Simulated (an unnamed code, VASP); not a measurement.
KRh: VASP beside the unnamed code

```
K Rh
1.0
     2.15182   -3.04314    0.00000
     2.15182    3.04314    0.00000
     0.00000    0.00000    6.08627
K Rh
1 1
Direct
  0.00000 0.00000 0.00000
  0.50000 0.50000 0.50000
```

Alike in both runs: task relaxation of cell and atoms; functional PBE; k mesh 6 × 6 × 4; occupations gaussian, width 0.1 eV; no spin polarisation.

|  | VASP | unnamed code |
| --- | --- | --- |
| version | VASP 6.6.1 | unnamed code |
| potentials or method | VASP PAW PBE potentials, release 64 (K_sv, Rh_pv), cutoff 600 eV | scalar-relativistic, plane waves, PAW |
| valence electrons in the cell | 24 | 26 |

VASP gave:

| Item | Value |
| --- | --- |
| gap on the k mesh at the Fermi level, each at its own relaxed structure (eV) | none |
| relaxed volume (Å³/atom) | 20.27 |
| relaxed length of the cell vector where the two differ most in proportion (Å) | 5.495 |

**Question.** What did the unnamed code give for the same quantities?

**Answer.** gap on the k mesh at the Fermi level, each at its own relaxed structure (eV): none; relaxed volume (Å³/atom): 20.19; relaxed length of the cell vector where the two differ most in proportion (Å): 5.476.

A gap of «none» marks a metal or a gap that the smearing closes. VASP's potentials hold 24 valence electrons a cell and the unnamed code's 26, so a difference there can come from the potentials and not from the codes.

Noted on VASP's run: the volume moved by over 15 %.

Run times:

- unnamed code: 17 s of wall time on 1 thread of an Intel Xeon 6975P-C (Granite Rapids), started by `dft run input.yaml --threads 1 --pin off --max-ram 2048MiB --backend cpu --events-out ev --progress --plain --runs-dir out`.

Each time is that of a single run on a shared host, so it is rough. The unnamed code's time covers its whole relaxation, of 11 steps. The unnamed code was a development build.
